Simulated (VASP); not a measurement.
# Si4IrPt2 (I4/mmm) in VASP: a series of runs

Si4IrPt2 is run at these levels: PBE; tasks: single point.

Everything below comes from runs of VASP 6.6.1. Logs are shortened: lines on timing, memory, paths and dates and some standing lists are left out, and cuts for length are marked.

### 1 The cell of the first run

Symmetry: I4/mmm, No. 139, tetragonal system. The conventional cell has a = 6.774 Å, b = 6.774 Å, c = 5.247 Å, α = 90.00°, β = 90.00°, γ = 90.00°. Within 3.2 Å of Si (site symmetry 2/m) lie 2 Pt at 2.39 Å and 2 Si at 2.62 Å and 2 Ir at 2.73 Å. Within 3.7 Å of Ir (site symmetry 4/mmm) lie 8 Si at 2.73 Å and 8 Pt at 3.63 Å. Pt (site symmetry -4m2) has 4 Si at 2.39 Å and 2 Pt at 2.62 Å within 3.2 Å.

The cell was generated, and may not be a known phase.

### 2 Single point, PBE

INCAR

```
PREC = Accurate
ENCUT = 500
EDIFF = 1E-6
ISMEAR = 0
SIGMA = 0.2
LREAL = False
LASPH = True
NELM = 120
ALGO = Normal
ISIF = 2
LWAVE = False
LCHARG = False
GGA = PE
NBANDS = 32
GGA_COMPAT = False
```

KPOINTS

```
regular mesh
0
Gamma
  4 4 4
```

POSCAR

```
Si4IrPt2
1.0
   -3.3867650498      3.3867650498      2.6233665364
    3.3867650498     -3.3867650498      2.6233665364
    3.3867650498      3.3867650498     -2.6233665364
Si Ir Pt
4 1 2
Direct
    0.5000000000      0.5000000000      0.5000000000
    0.0000000000      0.0000000000      0.5000000000
    0.5000000000      0.0000000000      0.0000000000
    0.0000000000      0.5000000000      0.0000000000
    0.0000000000      0.0000000000      0.0000000000
    0.7500000000      0.2500000000      0.5000000000
    0.2500000000      0.7500000000      0.5000000000
```

Potentials or basis: VASP PAW PBE potentials, release 64 (Si, Ir, Pt).

Command:

```
cat potpaw_PBE.64/Si/POTCAR potpaw_PBE.64/Ir/POTCAR potpaw_PBE.64/Pt/POTCAR > POTCAR
mpirun -np 1 vasp_std > vasp.out
```

OUTCAR:

```text
PREC = Accurate
   ENCUT = 500
   EDIFF = 1E-6
   ISMEAR = 0
   LREAL = False
   LASPH = True
   NELM = 120
   ISIF = 2
   GGA = PE

 ion  position               nearest neighbor table
   1  0.500  0.500  0.500-   6 2.39   7 2.39   2 2.62   2 2.62   5 2.73   5 2.73
   2  0.000  0.000  0.500-   6 2.39   7 2.39   1 2.62   1 2.62   5 2.73   5 2.73
   3  0.500  0.000  0.000-   6 2.39   7 2.39   4 2.62   4 2.62   5 2.73   5 2.73
   4  0.000  0.500  0.000-   7 2.39   6 2.39   3 2.62   3 2.62   5 2.73   5 2.73
   5  0.000  0.000  0.000-   1 2.73   2 2.73   3 2.73   4 2.73   2 2.73   4 2.73   3 2.73   1 2.73

   6  0.750  0.250  0.500-   1 2.39   2 2.39   4 2.39   3 2.39   7 2.62   7 2.62
   7  0.250  0.750  0.500-   1 2.39   2 2.39   3 2.39   4 2.39   6 2.62   6 2.62

  LATTYP: Found a body centered tetragonal cell.
 ALAT       =     6.7735300996
 C/A-ratio  =     0.7745936012

  Lattice vectors:

 A1 = (  -3.3867650498,   3.3867650498,   2.6233665364)
 A2 = (   3.3867650498,  -3.3867650498,   2.6233665364)
 A3 = (   3.3867650498,   3.3867650498,  -2.6233665364)

Analysis of symmetry for initial positions (statically):
=====================================================================
 Subroutine PRICEL returns:
 Original cell was already a primitive cell.

 Routine SETGRP: Setting up the symmetry group for a
 body centered tetragonal supercell.

 Subroutine GETGRP returns: Found 16 space group operations
 (whereof 16 operations were pure point group operations)
 out of a pool of 16 trial point group operations.

The static configuration has the point symmetry D_4h.

Analysis of symmetry for dynamics (positions and initial velocities):
=====================================================================
 Subroutine PRICEL returns:
 Original cell was already a primitive cell.

 Routine SETGRP: Setting up the symmetry group for a
 body centered tetragonal supercell.

 Subroutine GETGRP returns: Found 16 space group operations
 (whereof 16 operations were pure point group operations)
 out of a pool of 16 trial point group operations.

The dynamic configuration has the point symmetry D_4h.

 Subroutine INISYM returns: Found 16 space group operations
 (whereof 16 operations are pure point group operations),
 and found     1 'primitive' translations

----------------------------------------------------------------------------------------

                                     Primitive cell

  volume of cell :     120.3619

[... 90 lines left out ...]
   IBRION =     -1    ionic relax: 0-MD 1-quasi-New 2-CG
   NFREE  =      0    steps in history (QN), initial steepest desc. (CG)
   ISIF   =      2    stress and relaxation
   ISYM   =      2    0-nonsym 1-usesym 2-fastsym
   POTIM  = 0.5000    time-step for ionic-motion
   TEBEG  =    0.0;   TEEND  =   0.0 temperature during run
   PSTRESS=    0.0 pullay stress
   NELECT =      45.0000    total number of electrons
   NUPDOWN=      -1.0000    fix difference up-down
   EMIN   =  10.00;   EMAX   =-10.00  energy-range for DOS
   EFERMI =   0.00;   METHOD = LEGACY
   ISMEAR =     0;   SIGMA  =   0.20  broadening in eV -4-tet -1-fermi 0-gaus
   EFERMI_NEDOS =   21; number of points for ismear=-14 and -15
   IALGO  =     38    algorithm
   IMIX   =      4    mixing-type and parameters
     AMIX     =   0.40;   BMIX     =  1.00
     AMIX_MAG =   1.60;   BMIX_MAG =  1.00
  volume/ion in A,a.u.               =      17.19       116.03
  Fermi-wavevector in a.u.,A,eV,Ry     =   1.179368  2.228682 18.924461  1.390909
  Thomas-Fermi vector in A             =   2.315680
   LORBIT       =      0    0 simple, 1 ext, 2 COOP (PROOUT), +10 PAW based schemes
   GGA     = PE    functional components
   LHFCALC =     F    Hartree Fock is set to
   AEXX    =    0.0000 exact exchange contribution
   IVDW    =     0    specifies the selected vdW correction
   LEPSILON=     F    determine dielectric tensor
   LRPA    =     F    only Hartree local field effects (RPA)
 non-spin polarized calculation
 Gauss-broadening in eV      SIGMA  =   0.20
  energy-cutoff  :      500.00
  volume of cell :      120.36
 maximum number of plane-waves:      3114
   NGX = 19   NGY = 19   NGZ = 19

 number of electron      45.0000004 magnetization

 Free energy of the ion-electron system (eV)
  ---------------------------------------------------
  ext. energy  EPLUGINS =         0.00000000
  ---------------------------------------------------
  free energy    TOTEN  =       -41.57087584 eV

  energy without entropy =      -41.48166503  energy(sigma->0) =      -41.52627044

 E-fermi :   8.1501     XC(G=0): -11.2310

 val. band max:        8.1316203878   @ k =   0.2500   0.2500  -0.0000
 cond. band min:       8.1735445933   @ k =   0.0000   0.0000   0.0000
 fundamental gap:      0.0419242056
 Fermi energy:         8.1501027934

 k-point     1 :       0.0000    0.0000    0.0000
  band No.  band energies     occupation
      1      -3.8213      2.00000
      2      -1.4121      2.00000
      3       1.9661      2.00000
      4       1.9661      2.00000
      5       2.0260      2.00000
      6       2.4096      2.00000
[... 444 lines left out ...]
     31      13.6022      0.00000
     32      13.6038      0.00000

------------------------ aborting loop because EDIFF is reached ----------------------------------------

  FORCE on cell =-STRESS in cart. coord.  units (eV):
  Direction    XX          YY          ZZ          XY          YZ          ZX
  --------------------------------------------------------------------------------------
  -------------------------------------------------------------------------------------
  Total        0.0940311      0.0940311      0.1621559      0.0000000      0.0000000      0.0000000
  in kB        1.2516793      1.2516793      2.1585109      0.0000000      0.0000000      0.0000000
  external PRESSURE =       1.5539565 kB  Pullay stress =       0.0000000 kB

 VOLUME and BASIS-vectors are now :
 -----------------------------------------------------------------------------
  energy-cutoff  :      500.00
  volume of cell :      120.36
      direct lattice vectors                 reciprocal lattice vectors
    -3.386765050  3.386765050  2.623366536     0.000000000  0.147633507  0.190594792
     3.386765050 -3.386765050  2.623366536     0.147633507  0.000000000  0.190594792
     3.386765050  3.386765050 -2.623366536     0.147633507  0.147633507  0.000000000

 POSITION                                       TOTAL-FORCE (eV/Angst)
 -----------------------------------------------------------------------------------
      1.69338      1.69338      1.31168        -0.000000     -0.000000     -0.000000
      1.69338      1.69338     -1.31168        -0.000000     -0.000000     -0.000000
     -1.69338      1.69338      1.31168        -0.000000     -0.000000     -0.000000
      1.69338     -1.69338      1.31168        -0.000000     -0.000000     -0.000000
      0.00000      0.00000      0.00000        -0.000000     -0.000000     -0.000000
      0.00000      3.38677      1.31168         0.000000     -0.000000      0.000000
      3.38677      0.00000      1.31168        -0.000000      0.000000     -0.000000
 -----------------------------------------------------------------------------------
    total drift:                                0.000000      0.000000      0.000000

  FREE ENERGIE OF THE ION-ELECTRON SYSTEM (eV)
  ---------------------------------------------------
  free  energy   TOTEN  =       -41.5708758409 eV

  energy  without entropy=      -41.4816650308  energy(sigma->0) =      -41.52627044
```

stdout:

```text
POSCAR found type information on POSCAR SiIrPt
 POSCAR found :  3 types and       7 ions
 scaLAPACK will be used
 LDA part: xc-table for (Slater+PW92), standard interpolation
 POSCAR, INCAR and KPOINTS ok, starting setup
 FFT: planning ... GRIDC
 FFT: planning ... GRID_SOFT
 FFT: planning ... GRID
 WAVECAR not read
 entering main loop
```

It took 78 s on 1 thread of Intel Xeon 8481C, shared host; peak memory 0.26 GiB.

What came out:

```
Free energy            : -41.5709 eV
Pressure               : 0.2 GPa
Band gap on the k mesh : zero (an odd number of electrons rules out a gap without spin polarisation)
```

Levels at points of the mesh, in eV from the Fermi level:
| k point | band 20 | band 21 | band 22 | band 23 | band 24 | band 25 | band 26 | band 27 |
| --- | --- | --- | --- | --- | --- | --- | --- | --- |
| (0.00, 0.00, 0.00) | -1.33 | -1.33 | -0.28 | -0.28 | 0.02 | 0.51 | 0.51 | 0.57 |
| (0.50, 0.00, 0.00) | -1.11 | -0.68 | -0.64 | -0.21 | 0.55 | 1.64 | 2.05 | 2.07 |
| (0.50, 0.50, 0.00) | -0.95 | -0.61 | -0.27 | -0.16 | 0.07 | 0.62 | 1.58 | 1.84 |
| (0.50, 0.50, 0.50) | -0.94 | -0.48 | 0.27 | 1.00 | 1.25 | 1.25 | 4.94 | 4.94 |

Caveat: the k points lie up to 0.38 Å⁻¹ apart, too coarse for converged energies and pressures of a metal; spin-orbit coupling is left out, which moves the levels of the heavy elements; an odd number of electrons without spin polarisation forces a metal; a magnetic or distorted state may lie lower.

### 3 Single point, PBE

This run uses another cell than the first one, of 16.05 Å³/atom.

INCAR

```
ALGO = Normal
EDIFF = 1E-6
ENCUT = 500
GGA = PE
GGA_COMPAT = False
ISIF = 2
ISMEAR = 0
LASPH = True
LCHARG = False
LREAL = False
LWAVE = False
NBANDS = 32
NELM = 120
PREC = Accurate
SIGMA = 0.2
```

KPOINTS

```
k-points
0
Gamma
  4 4 4
```

POSCAR

```
Si4IrPt2
1.0
   -2.8585745707      2.8585745707      3.4368030108
    2.8585745707     -2.8585745707      3.4368030108
    2.8585745707      2.8585745707     -3.4368030108
Si Ir Pt
4 1 2
Direct
    0.2900562129      0.2900562129      0.5801124257
    0.2900562129      0.7099437871      0.0000000000
    0.7099437871      0.7099437871      0.4198875743
    0.7099437871      0.2900562129      0.0000000000
    0.0000000000      0.0000000000      0.0000000000
    0.7500000000      0.2500000000      0.5000000000
    0.2500000000      0.7500000000      0.5000000000
```

Potentials or basis: VASP PAW PBE potentials, release 64 (Si, Ir, Pt).

Command:

```
cat potpaw_PBE.64/Si/POTCAR potpaw_PBE.64/Ir/POTCAR potpaw_PBE.64/Pt/POTCAR > POTCAR
mpirun -np 1 vasp_std > vasp.out
```

OUTCAR:

```text
EDIFF = 1E-6
   ENCUT = 500
   GGA = PE
   ISIF = 2
   ISMEAR = 0
   LASPH = True
   LREAL = False
   NELM = 120
   PREC = Accurate

 ion  position               nearest neighbor table
   1  0.290  0.290  0.580-   5 2.35   4 2.40   2 2.40   7 2.67   6 2.67   7 2.67   6 2.67
   2  0.290  0.710  0.000-   5 2.35   3 2.40   1 2.40   6 2.67   7 2.67   7 2.67   6 2.67
   3  0.710  0.710  0.420-   5 2.35   2 2.40   4 2.40   6 2.67   7 2.67   6 2.67   7 2.67
   4  0.710  0.290  0.000-   5 2.35   3 2.40   1 2.40   7 2.67   6 2.67   6 2.67   7 2.67
   5  0.000  0.000  0.000-   1 2.35   3 2.35   4 2.35   2 2.35   6 3.34   6 3.34   7 3.34   7 3.34
                             6 3.34   7 3.34   6 3.34   7 3.34
   6  0.750  0.250  0.500-   1 2.67   3 2.67   2 2.67   4 2.67   4 2.67   2 2.67   3 2.67   1 2.67
                             5 3.34   5 3.34   5 3.34   5 3.34   7 3.44   7 3.44
   7  0.250  0.750  0.500-   1 2.67   3 2.67   2 2.67   4 2.67   2 2.67   4 2.67   3 2.67   1 2.67
                             5 3.34   5 3.34   5 3.34   5 3.34   6 3.44   6 3.44

  LATTYP: Found a body centered tetragonal cell.
 ALAT       =     5.7171491414
 C/A-ratio  =     1.2022785923

  Lattice vectors:

 A1 = (  -2.8585745707,   2.8585745707,   3.4368030108)
 A2 = (   2.8585745707,  -2.8585745707,   3.4368030108)
 A3 = (   2.8585745707,   2.8585745707,  -3.4368030108)

Analysis of symmetry for initial positions (statically):
=====================================================================
 Subroutine PRICEL returns:
 Original cell was already a primitive cell.

 Routine SETGRP: Setting up the symmetry group for a
 body centered tetragonal supercell.

 Subroutine GETGRP returns: Found 16 space group operations
 (whereof 16 operations were pure point group operations)
 out of a pool of 16 trial point group operations.

The static configuration has the point symmetry D_4h.

Analysis of symmetry for dynamics (positions and initial velocities):
=====================================================================
[... 132 lines left out ...]
   LORBIT       =      0    0 simple, 1 ext, 2 COOP (PROOUT), +10 PAW based schemes
   GGA     = PE    functional components
   LHFCALC =     F    Hartree Fock is set to
   AEXX    =    0.0000 exact exchange contribution
   IVDW    =     0    specifies the selected vdW correction
   LEPSILON=     F    determine dielectric tensor
   LRPA    =     F    only Hartree local field effects (RPA)
 non-spin polarized calculation
 Gauss-broadening in eV      SIGMA  =   0.20
  energy-cutoff  :      500.00
  volume of cell :      112.33
 maximum number of plane-waves:      2867
 NGX is ok and might be reduce to    40

 number of electron      45.0000000 magnetization

 Free energy of the ion-electron system (eV)
  ---------------------------------------------------
  ext. energy  EPLUGINS =         0.00000000
  ---------------------------------------------------
  free energy    TOTEN  =       -42.72174747 eV

  energy without entropy =      -42.64676206  energy(sigma->0) =      -42.68425477

 E-fermi :   8.8502     XC(G=0): -11.6293

 val. band max:        8.8021440624   @ k =   0.0000   0.0000   0.0000
 cond. band min:       8.8923972290   @ k =   0.5000   0.5000   0.0000
 fundamental gap:      0.0902531665
 Fermi energy:         8.8502044990

 k-point     1 :       0.0000    0.0000    0.0000
  band No.  band energies     occupation
      1      -3.6287      2.00000
      2       0.5810      2.00000
      3       0.5810      2.00000
      4       1.3643      2.00000
      5       3.0262      2.00000
      6       3.1558      2.00000
[... 444 lines left out ...]
     31      15.0310      0.00000
     32      15.0958      0.00000

------------------------ aborting loop because EDIFF is reached ----------------------------------------

  FORCE on cell =-STRESS in cart. coord.  units (eV):
  Direction    XX          YY          ZZ          XY          YZ          ZX
  --------------------------------------------------------------------------------------
  -------------------------------------------------------------------------------------
  Total       -0.4048216     -0.4048216     -0.4343378      0.0000000     -0.0000000      0.0000000
  in kB       -5.7737850     -5.7737850     -6.1947608      0.0000000     -0.0000000      0.0000000
  external PRESSURE =      -5.9141103 kB  Pullay stress =       0.0000000 kB

 VOLUME and BASIS-vectors are now :
 -----------------------------------------------------------------------------
  energy-cutoff  :      500.00
  volume of cell :      112.33
      direct lattice vectors                 reciprocal lattice vectors
    -2.858574571  2.858574571  3.436803011     0.000000000  0.174912351  0.145484044
     2.858574571 -2.858574571  3.436803011     0.174912351  0.000000000  0.145484044
     2.858574571  2.858574571 -3.436803011     0.174912351  0.174912351  0.000000000

 POSITION                                       TOTAL-FORCE (eV/Angst)
 -----------------------------------------------------------------------------------
      1.65829      1.65829      0.00000         0.034984      0.034984      0.000000
      1.20028     -1.20028      3.43680        -0.034984      0.034984      0.000000
      1.20028      1.20028      3.43680        -0.034984     -0.034984     -0.000000
     -1.20028      1.20028      3.43680         0.034984     -0.034984      0.000000
      0.00000      0.00000      0.00000         0.000000      0.000000     -0.000000
      0.00000      2.85857      1.71840         0.000000      0.000000     -0.000000
      2.85857      0.00000      1.71840         0.000000     -0.000000     -0.000000
 -----------------------------------------------------------------------------------
    total drift:                                0.000000      0.000000     -0.000000

  FREE ENERGIE OF THE ION-ELECTRON SYSTEM (eV)
  ---------------------------------------------------
  free  energy   TOTEN  =       -42.7217474718 eV

  energy  without entropy=      -42.6467620588  energy(sigma->0) =      -42.68425477
```

stdout:

```text
POSCAR found type information on POSCAR SiIrPt
 POSCAR found :  3 types and       7 ions
 scaLAPACK will be used
 LDA part: xc-table for (Slater+PW92), standard interpolation
 POSCAR, INCAR and KPOINTS ok, starting setup
 FFT: planning ... GRIDC
 FFT: planning ... GRID_SOFT
 FFT: planning ... GRID
 WAVECAR not read
 entering main loop
```

Wall time 79 s (1 thread of Intel Xeon 8481C, shared host); peak memory 0.26 GiB.

What came out:

| Item | Value |
| --- | --- |
| Free energy | -42.7217 eV |
| Pressure | -0.6 GPa |
| Largest force | 0.049 eV/Å |
| Band gap on the k mesh | zero (an odd number of electrons rules out a gap without spin polarisation) |

Forces on the atoms (eV/Å):
```
Si   0.035  0.035  0.000
Si  -0.035  0.035  0.000
Si  -0.035 -0.035  0.000
Si   0.035 -0.035  0.000
Ir   0.000  0.000  0.000
Pt   0.000  0.000  0.000
Pt   0.000  0.000  0.000
```

Caveat: spin-orbit coupling is left out, which moves the levels of the heavy elements; an odd number of electrons without spin polarisation forces a metal; a magnetic or distorted state may lie lower.

The gap in the log of VASP goes by the Fermi energy; the results here count the filled bands.